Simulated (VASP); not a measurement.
# Ga3Sb (P1) in VASP: single point with PBE

Aim: the single point of Ga3Sb with PBE.

All numbers are computed with VASP 6.6.1; they aren't measurements. Logs are shortened: lines on timing, memory, paths and dates and some standing lists are left out, and cuts for length are marked.

## Step 1: The cell of the first run

The typed cell holds 4 atoms: a = 5.707 Å, b = 5.657 Å, c = 5.623 Å, α = 135.09°, β = 134.74°, γ = 65.87°.

## Step 2: Single point, PBE (atoms moved at random and the cell strained at random)

Input file INCAR:

```
PREC = Accurate
ENCUT = 520
EDIFF = 1E-7
ISMEAR = 0
SIGMA = 0.1
LREAL = F
LASPH = T
NELM = 80
ALGO = Fast
ISIF = 2
LWAVE = F
LCHARG = F
GGA = PE
NBANDS = 30
```

Input file KPOINTS:

```
regular mesh
0
Gamma
  8 8 10
```

Input file POSCAR:

```
Ga3Sb
1.0
   -2.1663035178      2.2355012328      4.7837803967
    2.1768057997     -2.1594491492      4.7540546699
    2.1316198708      2.1247655022     -4.7492920627
Ga Sb
3 1
Direct
    0.7334914133      0.2470501042      0.4865546657
    0.2783381382      0.7467488515      0.5360117307
    0.5246407021      0.5064318203      0.0430161733
   -0.0078591349      0.0201597797     -0.0046949989
```

Potentials or basis: VASP PAW PBE potentials, release 64 (Ga_d, Sb).

On the command line:

```console
$ cat potpaw_PBE.64/Ga_d/POTCAR potpaw_PBE.64/Sb/POTCAR > POTCAR
$ mpirun -np 1 vasp_std > vasp.out
```

OUTCAR:

```text
PREC = Accurate
   ENCUT = 520
   EDIFF = 1E-7
   ISMEAR = 0
   LREAL = F
   LASPH = T
   NELM = 80
   ISIF = 2
   GGA = PE

 ion  position               nearest neighbor table
   1  0.733  0.247  0.487-   2 2.89   4 3.12   4 3.19   4 3.26   4 3.33
   2  0.278  0.747  0.536-   1 2.89   4 3.10   4 3.15   4 3.22
   3  0.525  0.506  0.043-   4 2.90   4 2.95   4 3.19   4 3.24
   4  0.992  0.020  0.995-   3 2.90   3 2.95   2 3.10   1 3.12   2 3.15   1 3.19   3 3.19   2 3.22
                             3 3.24   1 3.26   1 3.33

  LATTYP: Found a triclinic cell.
 ALAT       =     4.3085679055
 B/A-ratio  =     1.4113455808
 C/A-ratio  =     1.3129876436
 COS(alpha) =     0.0043264630
 COS(beta)  =     0.3887811374
 COS(gamma) =     0.6970742576

  Lattice vectors:

 A1 = (   4.3084256705,  -0.0346836470,   0.0047626072)
 A2 = (   4.2737420235,   4.3255830880,   0.0392509412)
 A3 = (   2.1768057997,  -2.1594491492,   4.7540546699)

Analysis of symmetry for initial positions (statically):
=====================================================================
 Subroutine PRICEL returns:
 Original cell was already a primitive cell.

 Routine SETGRP: Setting up the symmetry group for a
 triclinic supercell.

 Subroutine GETGRP returns: Found  1 space group operations
 (whereof  1 operations were pure point group operations)
 out of a pool of  2 trial point group operations.

The static configuration has the point symmetry C_1 .

Analysis of symmetry for dynamics (positions and initial velocities):
=====================================================================
 Subroutine PRICEL returns:
 Original cell was already a primitive cell.

 Routine SETGRP: Setting up the symmetry group for a
 triclinic supercell.

 Subroutine GETGRP returns: Found  1 space group operations
 (whereof  1 operations were pure point group operations)
 out of a pool of  2 trial point group operations.

The dynamic configuration has the point symmetry C_1 .

 Subroutine INISYM returns: Found  1 space group operations
 (whereof  1 operations are pure point group operations),
 and found     1 'primitive' translations

----------------------------------------------------------------------------------------

                                     Primitive cell

  volume of cell :      89.5768

  direct lattice vectors                    reciprocal lattice vectors
    -2.166303518  2.235501233  4.783780397     0.001725930  0.228542630  0.103021359
     2.176805800 -2.159449149  4.754054670     0.231995933  0.001018196  0.104582022
     2.131619871  2.124765502 -4.749292063     0.233967042  0.231221474 -0.002101322

  length of vectors
     5.707441772  5.657096421  5.622651226     0.250695259  0.254480940  0.328950395

  position of ions in fractional coordinates (direct lattice)
     0.733491413  0.247050104  0.486554666
     0.278338138  0.746748852  0.536011731
     0.524640702  0.506431820  0.043016173
     0.992140865  0.020159780  0.995305001

  ion indices of the primitive-cell ions
   primitive index   ion index
                 1           1
                 2           2
                 3           3
                 4           4

----------------------------------------------------------------------------------------

 KPOINTS: regular mesh

Automatic generation of k-mesh.
 Grid dimensions read from file:
 generate k-points for:    8    8   10

 Generating k-lattice:

  Cartesian coordinates                     Fractional coordinates (reciprocal lattice)
     0.000215741  0.028567829  0.012877670     0.125000000  0.000000000 -0.000000000
     0.028999492  0.000127274  0.013072753     0.000000000  0.125000000 -0.000000000
     0.023396704  0.023122147 -0.000210132     0.000000000 -0.000000000  0.100000000

  Length of vectors
     0.031336907  0.031810118  0.032895040

  Shift w.r.t. Gamma in fractional coordinates (k-lattice)
     0.000000000  0.000000000  0.000000000

 Subroutine IBZKPT returns following result:
 ===========================================

 Found    324 irreducible k-points:

 Following reciprocal coordinates:
            Coordinates               Weight
  0.000000  0.000000  0.000000      1.000000
  0.125000  0.000000 -0.000000      2.000000
  0.250000  0.000000 -0.000000      2.000000
  0.375000  0.000000  0.000000      2.000000
  0.500000  0.000000 -0.000000      1.000000
 -0.000000  0.125000  0.000000      2.000000
[... 16 lines left out ...]
  0.125000  0.375000  0.000000      2.000000
  0.250000  0.375000  0.000000      2.000000
 [... further k-points ...]
   k-points           NKPTS =    324   k-points in BZ     NKDIM =    324   number of bands    NBANDS=     30
   number of dos      NEDOS =    301   number of ions     NIONS =      4
   total plane-waves  NPLWV =  74088
   dimension x,y,z NGX =    42 NGY =   42 NGZ =   42
   dimension x,y,z NGXF=    84 NGYF=   84 NGZF=   84
   ions per type =               3   1
   NGX,Y,Z   is equivalent  to a cutoff of  12.23, 12.34, 12.42 a.u.
   NGXF,Y,Z  is equivalent  to a cutoff of  24.47, 24.69, 24.84 a.u.
 SYSTEM =  unknown system
   PREC   = accura    normal or accurate (medium, high low for compatibility)
   ISTART =      0    job   : 0-new  1-cont  2-samecut
   ICHARG =      2    charge: 1-file 2-atom 10-const
   ISPIN  =      1    spin polarized calculation?
   LNONCOLLINEAR =      F non collinear calculations
   LSORBIT =      F    spin-orbit coupling
   LASPH  =      T    aspherical Exc in radial PAW
   ENCUT  =  520.0 eV  38.22 Ry    6.18 a.u.  10.61 10.52 10.45*2*pi/ulx,y,z
   NELM   =     80;   NELMIN=  2; NELMDL= -5     # of ELM steps
   EDIFF  = 0.1E-06   stopping-criterion for ELM
   LREAL  =      F    real-space projection
   EDIFFG = 0.1E-05   stopping-criterion for IOM
   NSW    =      0    number of steps for IOM
   IBRION =     -1    ionic relax: 0-MD 1-quasi-New 2-CG
   NFREE  =      0    steps in history (QN), initial steepest desc. (CG)
   ISIF   =      2    stress and relaxation
   ISYM   =      2    0-nonsym 1-usesym 2-fastsym
   POTIM  = 0.5000    time-step for ionic-motion
   TEBEG  =    0.0;   TEEND  =   0.0 temperature during run
   PSTRESS=    0.0 pullay stress
   NELECT =      44.0000    total number of electrons
   NUPDOWN=      -1.0000    fix difference up-down
   EMIN   =  10.00;   EMAX   =-10.00  energy-range for DOS
   EFERMI =   0.00;   METHOD = LEGACY
   ISMEAR =     0;   SIGMA  =   0.10  broadening in eV -4-tet -1-fermi 0-gaus
   EFERMI_NEDOS =   21; number of points for ismear=-14 and -15
   IALGO  =     68    algorithm
   IMIX   =      4    mixing-type and parameters
     AMIX     =   0.40;   BMIX     =  1.00
     AMIX_MAG =   1.60;   BMIX_MAG =  1.00
  volume/ion in A,a.u.               =      22.39       151.12
  Fermi-wavevector in a.u.,A,eV,Ry     =   1.291697  2.440953 22.701048  1.668480
  Thomas-Fermi vector in A             =   2.423450
   LORBIT       =      0    0 simple, 1 ext, 2 COOP (PROOUT), +10 PAW based schemes
   GGA     = PE    functional components
   LHFCALC =     F    Hartree Fock is set to
   AEXX    =    0.0000 exact exchange contribution
   IVDW    =     0    specifies the selected vdW correction
   LEPSILON=     F    determine dielectric tensor
   LRPA    =     F    only Hartree local field effects (RPA)
 non-spin polarized calculation
 RMM-DIIS sequential band-by-band and
 Gauss-broadening in eV      SIGMA  =   0.10
  energy-cutoff  :      520.00
  volume of cell :       89.58
 maximum number of plane-waves:      2437
   NGX = 21   NGY = 21   NGZ = 21

 number of electron      44.0000003 magnetization

 Free energy of the ion-electron system (eV)
  ---------------------------------------------------
  ext. energy  EPLUGINS =         0.00000000
  ---------------------------------------------------
  free energy    TOTEN  =       -12.49692065 eV

  energy without entropy =      -12.48730053  energy(sigma->0) =      -12.49211059

 E-fermi :   5.8111     XC(G=0): -10.4109

 val. band max:        5.7994987964   @ k =  -0.1250   0.3750   0.4000
 cond. band min:       5.8124393866   @ k =  -0.2500  -0.3750   0.3000
 fundamental gap:      0.0129405903
 Fermi energy:         5.8111009217

 k-point     1 :       0.0000    0.0000    0.0000
  band No.  band energies     occupation
      1      -9.1391      2.00000
      2      -9.0829      2.00000
      3      -9.0760      2.00000
      4      -9.0385      2.00000
      5      -9.0354      2.00000
      6      -9.0216      2.00000
[... 22 lines left out ...]
     29      13.3242      0.00000
     30      13.8039      0.00000

 k-point     2 :       0.1250    0.0000   -0.0000
  band No.  band energies     occupation
      1      -9.1307      2.00000
      2      -9.0822      2.00000
      3      -9.0664      2.00000
      4      -9.0404      2.00000
      5      -9.0370      2.00000
      6      -9.0189      2.00000
[... 22 lines left out ...]
     29      13.9056      0.00000
     30      14.4065      0.00000

 k-point     3 :       0.2500    0.0000   -0.0000
  band No.  band energies     occupation
      1      -9.1075      2.00000
      2      -9.0748      2.00000
      3      -9.0471      2.00000
      4      -9.0405      2.00000
      5      -9.0365      2.00000
      6      -9.0157      2.00000
[... 22 lines left out ...]
     29      12.2000      0.00000
     30      12.6723      0.00000

 k-point     4 :       0.3750    0.0000    0.0000
  band No.  band energies     occupation
      1      -9.0775      2.00000
      2      -9.0622      2.00000
      3      -9.0404      2.00000
      4      -9.0282      2.00000
      5      -9.0262      2.00000
      6      -9.0134      2.00000
[... 22 lines left out ...]
     29      10.9003      0.00000
     30      11.0404      0.00000

 k-point     5 :       0.5000    0.0000   -0.0000
  band No.  band energies     occupation
      1      -9.0622      2.00000
      2      -9.0530      2.00000
      3      -9.0374      2.00000
      4      -9.0236      2.00000
      5      -9.0190      2.00000
      6      -9.0109      2.00000
[... 22 lines left out ...]
     29       9.6245      0.00000
     30      12.2969      0.00000
[... 526 lines left out ...]
     29      11.6732      0.00000
     30      12.7896      0.00000

 k-point    22 :      -0.0000    0.3750    0.0000
  band No.  band energies     occupation
      1      -9.0752      2.00000
      2      -9.0668      2.00000
      3      -9.0559      2.00000
      4      -9.0275      2.00000
      5      -9.0219      2.00000
      6      -9.0112      2.00000
[... 22 lines left out ...]
     29      11.0995      0.00000
     30      11.2839      0.00000

 k-point    23 :       0.1250    0.3750    0.0000
  band No.  band energies     occupation
      1      -9.0737      2.00000
      2      -9.0676      2.00000
      3      -9.0628      2.00000
      4      -9.0285      2.00000
      5      -9.0217      2.00000
      6      -9.0119      2.00000
[... 22 lines left out ...]
     29      10.8816      0.00000
     30      12.0907      0.00000

 k-point    24 :       0.2500    0.3750    0.0000
  band No.  band energies     occupation
      1      -9.0804      2.00000
      2      -9.0750      2.00000
      3      -9.0608      2.00000
      4      -9.0383      2.00000
      5      -9.0226      2.00000
      6      -9.0151      2.00000
[... 22 lines left out ...]
     29      11.5217      0.00000
     30      13.0886      0.00000

 [... further k-points ...]
[... 5 lines left out ...]
  --------------------------------------------------------------------------------------
  -------------------------------------------------------------------------------------
  Total        0.0239523     -0.0253208     -0.4057143      0.2739193      0.2200832     -0.0089069
  in kB        0.4284122     -0.4528888     -7.2566332      4.8993395      3.9364233     -0.1593085
  external PRESSURE =      -2.4270366 kB  Pullay stress =       0.0000000 kB

 VOLUME and BASIS-vectors are now :
 -----------------------------------------------------------------------------
  energy-cutoff  :      520.00
  volume of cell :       89.58
      direct lattice vectors                 reciprocal lattice vectors
    -2.166303518  2.235501233  4.783780397     0.001725930  0.228542630  0.103021359
     2.176805800 -2.159449149  4.754054670     0.231995933  0.001018196  0.104582022
     2.131619871  2.124765502 -4.749292063     0.233967042  0.231221474 -0.002101322

 POSITION                                       TOTAL-FORCE (eV/Angst)
 -----------------------------------------------------------------------------------
     -0.01404      2.14004      2.37256         0.020331      0.216796      0.041657
      2.16514      0.14856      2.33592        -0.010117     -0.178674      0.082685
      0.05757      0.17062      4.71307        -0.064169     -0.345196     -0.013440
      0.01622      4.28919      0.11503         0.053955      0.307074     -0.110902
 -----------------------------------------------------------------------------------
    total drift:                               -0.000421      0.000473     -0.000463

  FREE ENERGIE OF THE ION-ELECTRON SYSTEM (eV)
  ---------------------------------------------------
  free  energy   TOTEN  =       -12.4969206454 eV

  energy  without entropy=      -12.4873005307  energy(sigma->0) =      -12.49211059
```

Run time: 13 min. Hardware: 1 thread of AMD EPYC 9R45 (Zen 5), shared host; peak memory 0.76 GiB.

What came out:

```
Free energy            : -12.4969 eV
Pressure               : -0.2 GPa
Largest force          : 0.351 eV/Å
Band gap on the k mesh : zero (bands 22 and 23 overlap by 3.83 eV)
```

Forces on the atoms (eV/Å):
```
Ga   0.020  0.217  0.042
Ga  -0.010 -0.179  0.083
Ga  -0.064 -0.345 -0.013
Sb   0.054  0.307 -0.111
```

Levels at points of the mesh, in eV from the Fermi level:
```csv
k point,band 19,band 20,band 21,band 22,band 23,band 24,band 25,band 26
"(0.00, 0.00, 0.00)",-2.95,-2.00,-1.76,-1.60,-0.27,-0.15,0.96,1.21
"(0.50, 0.00, 0.00)",-4.92,-1.11,-0.75,-0.02,0.93,1.41,2.69,2.87
"(0.00, 0.50, 0.00)",-4.97,-1.13,-0.51,-0.11,0.49,1.42,2.58,2.84
"(0.50, 0.50, 0.00)",-5.09,-4.40,-3.93,-0.66,-0.11,0.30,1.07,6.27
"(0.00, 0.00, 0.50)",-5.22,-4.49,-3.97,-0.62,-0.08,0.49,1.16,6.27
"(0.50, 0.00, 0.50)",-5.02,-1.06,-0.61,-0.12,0.55,1.40,2.57,2.90
"(0.00, 0.50, 0.50)",-5.05,-0.93,-0.53,0.03,0.33,1.61,2.99,3.19
"(0.50, 0.50, 0.50)",-2.90,-2.82,-2.41,1.88,2.62,2.73,3.88,3.93
```

Caveat: the cell differs from its parent crystal (atoms moved at random and the cell strained at random); spin-orbit coupling is left out, which moves the levels of the heavy elements.
